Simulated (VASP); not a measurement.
# Ga2SnSe (P4mm) in VASP: single point with PBE

Aim: the single point of Ga2SnSe with PBE.

Program: VASP 6.6.1. These are calculated values, not measurements. Logs are shortened: lines on timing, memory, paths and dates and some standing lists are left out, and cuts for length are marked.

## (1) The cell of the first run

It takes space group P4mm (No. 99, tetragonal). Conventional cell: a = 5.566 Å, b = 5.566 Å, c = 2.892 Å, α = 90.00°, β = 90.00°, γ = 90.00°. Ga (site symmetry 2mm) has 4 Sn at 2.83 to 3.68 Å and 2 Ga at 2.89 Å and 4 Se at 2.90 to 3.47 Å within 3.7 Å. Sn (site symmetry 4mm) has 8 Ga at 2.83 to 3.68 Å and 2 Sn at 2.89 Å within 3.7 Å. Within 3.8 Å of Se (site symmetry 4mm) lie 2 Se at 2.89 Å and 8 Ga at 2.90 to 3.47 Å.

The cell was generated, and may not be a known phase.

## (2) Single point, PBE

File INCAR:

```
PREC = Accurate
ENCUT = 500
EDIFF = 1E-6
ISMEAR = 0
SIGMA = 0.15
LREAL = F
LASPH = T
NELM = 120
ALGO = Normal
ISIF = 2
LWAVE = F
LCHARG = T
GGA = PE
LELF = T
LVHAR = T
NBANDS = 31
GGA_COMPAT = F
```

File KPOINTS:

```
Automatic mesh
0
Gamma
  3 3 4
```

File POSCAR:

```
Ga2SnSe
1.0
    5.5658300782      0.0000000000      0.0000000000
    0.0000000000      5.5658300782      0.0000000000
    0.0000000000      0.0000000000      2.8916602943
Ga Sn Se
2 1 1
Direct
    0.0000000000      0.5000000000      0.0873314435
    0.5000000000      0.0000000000      0.0873314435
    0.0000000000      0.0000000000      0.2571524825
    0.5000000000      0.5000000000     -0.1949299996
```

Potentials or basis: VASP PAW PBE potentials, release 64 (Ga_d, Sn_d, Se).

On the command line:

```console
> cat potpaw_PBE.64/Ga_d/POTCAR potpaw_PBE.64/Sn_d/POTCAR potpaw_PBE.64/Se/POTCAR > POTCAR
> mpirun -np 1 vasp_std > vasp.out
```

OUTCAR:

```text
PREC = Accurate
   ENCUT = 500
   EDIFF = 1E-6
   ISMEAR = 0
   LREAL = F
   LASPH = T
   NELM = 120
   ISIF = 2
   GGA = PE

 ion  position               nearest neighbor table
   1  0.000  0.500  0.087-   3 2.83   3 2.83
   2  0.500  0.000  0.087-   3 2.83   3 2.83
   3  0.000  0.000  0.257-   1 2.83   2 2.83   1 2.83   2 2.83
   4  0.500  0.500  0.805-

  LATTYP: Found a simple tetragonal cell.
 ALAT       =     5.5658300782
 C/A-ratio  =     0.5195380121

  Lattice vectors:

 A1 = (   5.5658300782,   0.0000000000,   0.0000000000)
 A2 = (   0.0000000000,   5.5658300782,   0.0000000000)
 A3 = (   0.0000000000,   0.0000000000,   2.8916602943)

Analysis of symmetry for initial positions (statically):
=====================================================================
 Subroutine PRICEL returns:
 Original cell was already a primitive cell.

 Routine SETGRP: Setting up the symmetry group for a
 simple tetragonal supercell.

 Subroutine GETGRP returns: Found  8 space group operations
 (whereof  8 operations were pure point group operations)
 out of a pool of 16 trial point group operations.

The static configuration has the point symmetry C_4v.

Analysis of symmetry for dynamics (positions and initial velocities):
=====================================================================
 Subroutine PRICEL returns:
 Original cell was already a primitive cell.

 Routine SETGRP: Setting up the symmetry group for a
 simple tetragonal supercell.

 Subroutine GETGRP returns: Found  8 space group operations
 (whereof  8 operations were pure point group operations)
 out of a pool of 16 trial point group operations.

The dynamic configuration has the point symmetry C_4v.

 Subroutine INISYM returns: Found  8 space group operations
 (whereof  8 operations are pure point group operations),
 and found     1 'primitive' translations

----------------------------------------------------------------------------------------

                                     Primitive cell

  volume of cell :      89.5792

[... 68 lines left out ...]
   ISTART =      0    job   : 0-new  1-cont  2-samecut
   ICHARG =      2    charge: 1-file 2-atom 10-const
   ISPIN  =      1    spin polarized calculation?
   LNONCOLLINEAR =      F non collinear calculations
   LSORBIT =      F    spin-orbit coupling
   LASPH  =      T    aspherical Exc in radial PAW
   ENCUT  =  500.0 eV  36.75 Ry    6.06 a.u.  10.15 10.15  5.27*2*pi/ulx,y,z
   NELM   =    120;   NELMIN=  2; NELMDL= -5     # of ELM steps
   EDIFF  = 0.1E-05   stopping-criterion for ELM
   LREAL  =      F    real-space projection
   EDIFFG = 0.1E-04   stopping-criterion for IOM
   NSW    =      0    number of steps for IOM
   IBRION =     -1    ionic relax: 0-MD 1-quasi-New 2-CG
   NFREE  =      0    steps in history (QN), initial steepest desc. (CG)
   ISIF   =      2    stress and relaxation
   ISYM   =      2    0-nonsym 1-usesym 2-fastsym
   POTIM  = 0.5000    time-step for ionic-motion
   TEBEG  =    0.0;   TEEND  =   0.0 temperature during run
   PSTRESS=    0.0 pullay stress
   NELECT =      46.0000    total number of electrons
   NUPDOWN=      -1.0000    fix difference up-down
   EMIN   =  10.00;   EMAX   =-10.00  energy-range for DOS
   EFERMI =   0.00;   METHOD = LEGACY
   ISMEAR =     0;   SIGMA  =   0.15  broadening in eV -4-tet -1-fermi 0-gaus
   EFERMI_NEDOS =   21; number of points for ismear=-14 and -15
   IALGO  =     38    algorithm
   IMIX   =      4    mixing-type and parameters
     AMIX     =   0.40;   BMIX     =  1.00
     AMIX_MAG =   1.60;   BMIX_MAG =  1.00
  volume/ion in A,a.u.               =      22.39       151.13
  Fermi-wavevector in a.u.,A,eV,Ry     =   1.310967  2.477368 23.383438  1.718634
  Thomas-Fermi vector in A             =   2.441461
   LORBIT       =      0    0 simple, 1 ext, 2 COOP (PROOUT), +10 PAW based schemes
   GGA     = PE    functional components
   LHFCALC =     F    Hartree Fock is set to
   AEXX    =    0.0000 exact exchange contribution
   IVDW    =     0    specifies the selected vdW correction
   LEPSILON=     F    determine dielectric tensor
   LRPA    =     F    only Hartree local field effects (RPA)
 non-spin polarized calculation
 Gauss-broadening in eV      SIGMA  =   0.15
  energy-cutoff  :      500.00
  volume of cell :       89.58
 maximum number of plane-waves:      2279
 NGX is ok and might be reduce to    42

 number of electron      45.9999996 magnetization

 Free energy of the ion-electron system (eV)
  ---------------------------------------------------
  ext. energy  EPLUGINS =         0.00000000
  ---------------------------------------------------
  free energy    TOTEN  =       -13.51712341 eV

  energy without entropy =      -13.49326941  energy(sigma->0) =      -13.50519641

 E-fermi :   6.1028     XC(G=0): -10.3749

 val. band max:        5.3798562597   @ k =   0.0000   0.0000   0.5000
 cond. band min:       6.1194968392   @ k =   0.3333   0.3333   0.2500
 fundamental gap:      0.7396405796
 Fermi energy:         6.1027519288

 k-point     1 :       0.0000    0.0000    0.0000
  band No.  band energies     occupation
      1     -16.3163      2.00000
      2     -15.9015      2.00000
      3     -15.8595      2.00000
      4     -15.8509      2.00000
      5     -15.8509      2.00000
      6      -9.2404      2.00000
[... 295 lines left out ...]
     30      11.5940      0.00000
     31      11.7467      0.00000

------------------------ aborting loop because EDIFF is reached ----------------------------------------

  FORCE on cell =-STRESS in cart. coord.  units (eV):
  Direction    XX          YY          ZZ          XY          YZ          ZX
  --------------------------------------------------------------------------------------
  -------------------------------------------------------------------------------------
  Total        0.0290418      0.0290418      0.2632462      0.0000000      0.0000000      0.0000000
  in kB        0.5194305      0.5194305      4.7083147      0.0000000      0.0000000      0.0000000
  external PRESSURE =       1.9157252 kB  Pullay stress =       0.0000000 kB

 VOLUME and BASIS-vectors are now :
 -----------------------------------------------------------------------------
  energy-cutoff  :      500.00
  volume of cell :       89.58
      direct lattice vectors                 reciprocal lattice vectors
     5.565830078  0.000000000  0.000000000     0.179667720  0.000000000  0.000000000
     0.000000000  5.565830078  0.000000000     0.000000000  0.179667720  0.000000000
     0.000000000  0.000000000  2.891660294     0.000000000  0.000000000  0.345822088

 POSITION                                       TOTAL-FORCE (eV/Angst)
 -----------------------------------------------------------------------------------
      0.00000      2.78292      0.25253         0.000000     -0.000000      0.005999
      2.78292      0.00000      0.25253         0.000000     -0.000000      0.005999
      0.00000      0.00000      0.74360         0.000000      0.000000     -0.010104
      2.78292      2.78292      2.32799         0.000000      0.000000     -0.001894
 -----------------------------------------------------------------------------------
    total drift:                                0.000000      0.000000     -0.001283

  FREE ENERGIE OF THE ION-ELECTRON SYSTEM (eV)
  ---------------------------------------------------
  free  energy   TOTEN  =       -13.5171234094 eV

  energy  without entropy=      -13.4932694111  energy(sigma->0) =      -13.50519641
```

stdout:

```text
POSCAR found type information on POSCAR GaSnSe
 POSCAR found :  3 types and       4 ions
 scaLAPACK will be used
 LDA part: xc-table for (Slater+PW92), standard interpolation
 POSCAR, INCAR and KPOINTS ok, starting setup
 FFT: planning ... GRIDC
 FFT: planning ... GRID_SOFT
 FFT: planning ... GRID
 WAVECAR not read
 entering main loop
```

Wall time 48 s (1 thread of Intel Xeon (Emerald Rapids), shared host); peak memory 0.2 GiB.

What came out:

- Free energy: -13.5171 eV
- Pressure: 0.2 GPa
- Largest force: 0.010 eV/Å
- Band gap on the k mesh: zero (bands 23 and 24 overlap by 1.98 eV)

Forces on the atoms (eV/Å):
```
Ga   0.000  0.000  0.006
Ga   0.000  0.000  0.006
Sn   0.000  0.000 -0.010
Se   0.000  0.000 -0.002
```

Levels at points of the mesh, in eV from the Fermi level:
```tsv
k point	band 20	band 21	band 22	band 23	band 24	band 25	band 26	band 27
(0.00, 0.00, 0.00)	-5.48	-4.00	-2.63	-2.63	2.24	3.27	5.50	5.50
(0.00, 0.00, 0.50)	-2.82	-2.63	-2.63	-1.15	-0.72	-0.72	0.17	0.92
```

Caveat: the k points lie up to 0.54 Å⁻¹ apart, too coarse for converged energies and pressures of a metal; spin-orbit coupling is left out, which moves the levels of the heavy elements.

The gap in the log of VASP goes by the Fermi energy; the results here count the filled bands.